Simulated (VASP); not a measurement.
# NdS5 (P-43m) in VASP: single point with PBE

Aim: the single point of NdS5 with PBE.

All numbers are computed with VASP 6.6.1; they aren't measurements. Logs are shortened: lines on timing, memory, paths and dates and some standing lists are left out, and cuts for length are marked.

### 1 The cell of the first run

It takes space group P-43m (No. 215, cubic). The conventional cell has a = 5.528 Å, b = 5.528 Å, c = 5.528 Å, α = 90.00°, β = 90.00°, γ = 90.00°. Nd (site symmetry -43m) has 4 S at 2.68 Å within 3.5 Å. S (site symmetry 3m) has 1 S at 2.10 Å and 1 Nd at 2.68 Å within 2.8 Å. Within 2.8 Å of S (site symmetry -43m) lie 4 S at 2.10 Å.

The cell was generated, and may not be a known phase.

### 2 Single point, PBE

Input file INCAR:

```
SYSTEM = NdS5
PREC = Accurate
ENCUT = 690
EDIFF = 1E-6
ISMEAR = 0
SIGMA = 0.1
LREAL = .FALSE.
LASPH = .TRUE.
NELM = 300
ALGO = All
ISIF = 2
LWAVE = .FALSE.
LCHARG = .TRUE.
GGA = PE
LVHAR = .TRUE.
NBANDS = 31
GGA_COMPAT = .FALSE.
LMAXMIX = 6
ISEARCH = 1
KPAR = 4
```

Input file KPOINTS:

```
Automatic mesh
0
G
  8 8 8
  0 0 0
```

Input file POSCAR:

```
NdS5
1.0
    5.5279445160      0.0000000000      0.0000000000
    0.0000000000      5.5279445160      0.0000000000
    0.0000000000      0.0000000000      5.5279445160
Nd S
1 5
Direct
    0.5000000000      0.5000000000      0.5000000000
    0.2197864951      0.2197864951      0.2197864951
    0.7802135049      0.7802135049      0.2197864951
    0.7802135049      0.2197864951      0.7802135049
    0.2197864951      0.7802135049      0.7802135049
    0.0000000000      0.0000000000      0.0000000000
```

Potentials or basis: VASP PAW PBE potentials, release 64 (Nd, S).

Run with:

```
> cat potpaw_PBE.64/Nd/POTCAR potpaw_PBE.64/S/POTCAR > POTCAR
> mpirun -np 4 vasp_std > vasp.out
```

OUTCAR:

```text
SYSTEM = NdS5
   PREC = Accurate
   ENCUT = 690
   EDIFF = 1E-6
   ISMEAR = 0
   LREAL = .FALSE.
   LASPH = .TRUE.
   NELM = 300
   ISIF = 2
   GGA = PE

 ion  position               nearest neighbor table
   1  0.500  0.500  0.500-   2 2.68   3 2.68   4 2.68   5 2.68
   2  0.220  0.220  0.220-   6 2.10   1 2.68
   3  0.780  0.780  0.220-   6 2.10   1 2.68
   4  0.780  0.220  0.780-   6 2.10   1 2.68
   5  0.220  0.780  0.780-   6 2.10   1 2.68
   6  0.000  0.000  0.000-   2 2.10   3 2.10   4 2.10   5 2.10

  LATTYP: Found a simple cubic cell.
 ALAT       =     5.5279445160

  Lattice vectors:

 A1 = (   5.5279445160,   0.0000000000,   0.0000000000)
 A2 = (   0.0000000000,   5.5279445160,   0.0000000000)
 A3 = (   0.0000000000,   0.0000000000,   5.5279445160)

Analysis of symmetry for initial positions (statically):
=====================================================================
 Subroutine PRICEL returns:
 Original cell was already a primitive cell.

 Routine SETGRP: Setting up the symmetry group for a
 simple cubic supercell.

 Subroutine GETGRP returns: Found 24 space group operations
 (whereof 24 operations were pure point group operations)
 out of a pool of 48 trial point group operations.

The static configuration has the point symmetry T_d .

Analysis of symmetry for dynamics (positions and initial velocities):
=====================================================================
 Subroutine PRICEL returns:
 Original cell was already a primitive cell.

 Routine SETGRP: Setting up the symmetry group for a
 simple cubic supercell.

 Subroutine GETGRP returns: Found 24 space group operations
 (whereof 24 operations were pure point group operations)
 out of a pool of 48 trial point group operations.

The dynamic configuration has the point symmetry T_d .

 Subroutine INISYM returns: Found 24 space group operations
 (whereof 24 operations are pure point group operations),
 and found     1 'primitive' translations

----------------------------------------------------------------------------------------

                                     Primitive cell

  volume of cell :     168.9239

  direct lattice vectors                    reciprocal lattice vectors
     5.527944516  0.000000000  0.000000000     0.180899066  0.000000000  0.000000000
     0.000000000  5.527944516  0.000000000     0.000000000  0.180899066  0.000000000
     0.000000000  0.000000000  5.527944516     0.000000000  0.000000000  0.180899066

  length of vectors
     5.527944516  5.527944516  5.527944516     0.180899066  0.180899066  0.180899066

  position of ions in fractional coordinates (direct lattice)
     0.500000000  0.500000000  0.500000000
     0.219786495  0.219786495  0.219786495
     0.780213505  0.780213505  0.219786495
     0.780213505  0.219786495  0.780213505
     0.219786495  0.780213505  0.780213505
     0.000000000  0.000000000  0.000000000

  ion indices of the primitive-cell ions
   primitive index   ion index
                 1           1
                 2           2
                 3           3
                 4           4
                 5           5
                 6           6

----------------------------------------------------------------------------------------

 KPOINTS: Automatic mesh

Automatic generation of k-mesh.
 Grid dimensions read from file:
 generate k-points for:    8    8    8

 Generating k-lattice:

  Cartesian coordinates                     Fractional coordinates (reciprocal lattice)
     0.022612383  0.000000000  0.000000000     0.125000000  0.000000000  0.000000000
     0.000000000  0.022612383  0.000000000     0.000000000  0.125000000  0.000000000
     0.000000000  0.000000000  0.022612383     0.000000000  0.000000000  0.125000000

  Length of vectors
     0.022612383  0.022612383  0.022612383

  Shift w.r.t. Gamma in fractional coordinates (k-lattice)
     0.000000000  0.000000000  0.000000000

 Subroutine IBZKPT returns following result:
 ===========================================

 Found     35 irreducible k-points:

 Following reciprocal coordinates:
            Coordinates               Weight
  0.000000  0.000000  0.000000      1.000000
  0.125000  0.000000  0.000000      6.000000
  0.250000  0.000000  0.000000      6.000000
  0.375000  0.000000  0.000000      6.000000
  0.500000  0.000000  0.000000      3.000000
  0.125000  0.125000  0.000000     12.000000
[... 16 lines left out ...]
  0.375000  0.375000  0.125000     24.000000
  0.500000  0.375000  0.125000     24.000000
 [... further k-points ...]
   k-points           NKPTS =     35   k-points in BZ     NKDIM =     35   number of bands    NBANDS=     31
   number of dos      NEDOS =    301   number of ions     NIONS =      6
   total plane-waves  NPLWV = 110592
   dimension x,y,z NGX =    48 NGY =   48 NGZ =   48
   dimension x,y,z NGXF=    96 NGYF=   96 NGZF=   96
   ions per type =               1   5
   NGX,Y,Z   is equivalent  to a cutoff of  14.44, 14.44, 14.44 a.u.
   NGXF,Y,Z  is equivalent  to a cutoff of  28.87, 28.87, 28.87 a.u.
 SYSTEM =  NdS5
   PREC   = accura    normal or accurate (medium, high low for compatibility)
   ISTART =      0    job   : 0-new  1-cont  2-samecut
   ICHARG =      2    charge: 1-file 2-atom 10-const
   ISPIN  =      1    spin polarized calculation?
   LNONCOLLINEAR =      F non collinear calculations
   LSORBIT =      F    spin-orbit coupling
   LASPH  =      T    aspherical Exc in radial PAW
   ENCUT  =  690.0 eV  50.71 Ry    7.12 a.u.  11.84 11.84 11.84*2*pi/ulx,y,z
   NELM   =    300;   NELMIN=  2; NELMDL= -5     # of ELM steps
   EDIFF  = 0.1E-05   stopping-criterion for ELM
   LREAL  =      F    real-space projection
   EDIFFG = 0.1E-04   stopping-criterion for IOM
   NSW    =      0    number of steps for IOM
   IBRION =     -1    ionic relax: 0-MD 1-quasi-New 2-CG
   NFREE  =      0    steps in history (QN), initial steepest desc. (CG)
   ISIF   =      2    stress and relaxation
   ISYM   =      2    0-nonsym 1-usesym 2-fastsym
   POTIM  = 0.5000    time-step for ionic-motion
   TEBEG  =    0.0;   TEEND  =   0.0 temperature during run
   PSTRESS=    0.0 pullay stress
   NELECT =      44.0000    total number of electrons
   NUPDOWN=      -1.0000    fix difference up-down
   EMIN   =  10.00;   EMAX   =-10.00  energy-range for DOS
   EFERMI =   0.00;   METHOD = LEGACY
   ISMEAR =     0;   SIGMA  =   0.10  broadening in eV -4-tet -1-fermi 0-gaus
   EFERMI_NEDOS =   21; number of points for ismear=-14 and -15
   IALGO  =     58    algorithm
   IMIX   =      4    mixing-type and parameters
     AMIX     =   0.40;   BMIX     =  1.00
     AMIX_MAG =   1.60;   BMIX_MAG =  1.00
  volume/ion in A,a.u.               =      28.15       189.99
  Fermi-wavevector in a.u.,A,eV,Ry     =   1.045511  1.975730 14.872444  1.093094
  Thomas-Fermi vector in A             =   2.180310
   LORBIT       =      0    0 simple, 1 ext, 2 COOP (PROOUT), +10 PAW based schemes
   GGA     = PE    functional components
   LHFCALC =     F    Hartree Fock is set to
   AEXX    =    0.0000 exact exchange contribution
   IVDW    =     0    specifies the selected vdW correction
   LEPSILON=     F    determine dielectric tensor
   LRPA    =     F    only Hartree local field effects (RPA)
 non-spin polarized calculation
 Gauss-broadening in eV      SIGMA  =   0.10
  energy-cutoff  :      690.00
  volume of cell :      168.92
 maximum number of plane-waves:      6984
 NGX is ok and might be reduce to    48

 number of electron      44.0000001 magnetization

 Free energy of the ion-electron system (eV)
  ---------------------------------------------------
  ext. energy  EPLUGINS =         0.00000000
  ---------------------------------------------------
  free energy    TOTEN  =       -25.69917810 eV

  energy without entropy =      -25.55616438  energy(sigma->0) =      -25.62767124

 E-fermi :   2.5886     XC(G=0):  -8.3934

 val. band max:        2.5846159817   @ k =   0.5000   0.2500   0.1250
 cond. band min:       2.5964533135   @ k =   0.3750   0.1250   0.0000
 fundamental gap:      0.0118373318
 Fermi energy:         2.5886360961

 k-point     1 :       0.0000    0.0000    0.0000
  band No.  band energies     occupation
      1     -34.6422      2.00000
      2     -16.0755      2.00000
      3     -16.0755      2.00000
      4     -16.0755      2.00000
      5     -14.8399      2.00000
      6      -9.9954      2.00000
[... 23 lines left out ...]
     30       5.2388      0.00000
     31       5.3268      0.00000

 k-point     2 :       0.1250    0.0000    0.0000
  band No.  band energies     occupation
      1     -34.6422      2.00000
      2     -16.0808      2.00000
      3     -16.0752      2.00000
      4     -16.0752      2.00000
      5     -14.8293      2.00000
      6     -10.0432      2.00000
[... 23 lines left out ...]
     30       4.9694      0.00000
     31       4.9696      0.00000

 k-point     3 :       0.2500    0.0000    0.0000
  band No.  band energies     occupation
      1     -34.6421      2.00000
      2     -16.0931      2.00000
      3     -16.0745      2.00000
      4     -16.0745      2.00000
      5     -14.8038      2.00000
      6     -10.1509      2.00000
[... 23 lines left out ...]
     30       4.7193      0.00000
     31       4.7200      0.00000

 k-point     4 :       0.3750    0.0000    0.0000
  band No.  band energies     occupation
      1     -34.6421      2.00000
      2     -16.1051      2.00000
      3     -16.0738      2.00000
      4     -16.0738      2.00000
      5     -14.7784      2.00000
      6     -10.2497      2.00000
[... 635 lines left out ...]
     30       4.2463      0.00000
     31       4.4101      0.00000

 k-point    23 :       0.3750    0.3750    0.1250
  band No.  band energies     occupation
      1     -34.6420      2.00000
      2     -16.0936      2.00000
      3     -16.0840      2.00000
      4     -16.0784      2.00000
      5     -14.7668      2.00000
      6     -10.1779      2.00000
[... 23 lines left out ...]
     30       4.2695      0.00000
     31       4.3262      0.00000

 k-point    24 :       0.5000    0.3750    0.1250
  band No.  band energies     occupation
      1     -34.6420      2.00000
      2     -16.0925      2.00000
      3     -16.0839      2.00000
      4     -16.0801      2.00000
      5     -14.7652      2.00000
      6     -10.1713      2.00000
[... 23 lines left out ...]
     30       4.1743      0.00000
     31       4.2991      0.00000

 [... further k-points ...]

------------------------ aborting loop because EDIFF is reached ----------------------------------------

  FORCE on cell =-STRESS in cart. coord.  units (eV):
  Direction    XX          YY          ZZ          XY          YZ          ZX
  --------------------------------------------------------------------------------------
  -------------------------------------------------------------------------------------
  Total       -0.9630753     -0.9630753     -0.9630753     -0.0000000      0.0000000      0.0000000
  in kB       -9.1343957     -9.1343957     -9.1343957     -0.0000000      0.0000000      0.0000000
  external PRESSURE =      -9.1343957 kB  Pullay stress =       0.0000000 kB

 VOLUME and BASIS-vectors are now :
 -----------------------------------------------------------------------------
  energy-cutoff  :      690.00
  volume of cell :      168.92
      direct lattice vectors                 reciprocal lattice vectors
     5.527944516  0.000000000  0.000000000     0.180899066  0.000000000  0.000000000
     0.000000000  5.527944516  0.000000000     0.000000000  0.180899066  0.000000000
     0.000000000  0.000000000  5.527944516     0.000000000  0.000000000  0.180899066

 POSITION                                       TOTAL-FORCE (eV/Angst)
 -----------------------------------------------------------------------------------
      2.76397      2.76397      2.76397         0.000000      0.000000      0.000000
      1.21497      1.21497      1.21497         0.301201      0.301201      0.301201
      4.31298      4.31298      1.21497        -0.301201     -0.301201      0.301201
      4.31298      1.21497      4.31298        -0.301201      0.301201     -0.301201
      1.21497      4.31298      4.31298         0.301201     -0.301201     -0.301201
      0.00000      0.00000      0.00000         0.000000      0.000000      0.000000
 -----------------------------------------------------------------------------------
    total drift:                                0.000000      0.000000      0.000000

  FREE ENERGIE OF THE ION-ELECTRON SYSTEM (eV)
  ---------------------------------------------------
  free  energy   TOTEN  =       -25.6991780983 eV

  energy  without entropy=      -25.5561630386  energy(sigma->0) =      -25.62767057
```

Run time: 13 min. Hardware: 4 MPI ranks of Intel Xeon Platinum 8259CL at 2.50GHz (Skylake/Cascade Lake), shared host; peak memory 0.72 GiB.

What came out:

```yaml
Free_energy: -25.6992 eV
Pressure: -0.9 GPa
Largest_force: 0.522 eV/Å
Band_gap_on_the_k_mesh: zero (bands 22 and 23 overlap by 0.09 eV)
```

Forces on the atoms (eV/Å):
```
Nd   0.000  0.000  0.000
S    0.301  0.301  0.301
S   -0.301 -0.301  0.301
S   -0.301  0.301 -0.301
S    0.301 -0.301 -0.301
S    0.000  0.000  0.000
```

Levels at points of the mesh, in eV from the Fermi level:
```
           k point  band 18  band 19  band 20  band 21  band 22  band 23  band 24  band 25
(0.00, 0.00, 0.00)    -1.36    -1.36    -1.36    -0.52     0.10     0.10     0.10     0.34
(0.50, 0.00, 0.00)    -1.82    -0.86    -0.86    -0.17    -0.06     0.03     0.03     0.19
(0.50, 0.50, 0.00)    -1.41    -1.41    -0.91    -0.21     0.02     0.02     0.03     0.22
(0.50, 0.50, 0.50)    -0.83    -0.83    -0.83    -0.61     0.04     0.04     0.04     0.34
```

Caveat: spin-orbit coupling is left out, which moves the levels of the heavy elements; the run has no spin polarisation; semilocal functionals describe open f shells poorly, which spoils levels, moments and volumes. Spin polarisation is off, so any magnetic state and its effect on volume and gap are missing.
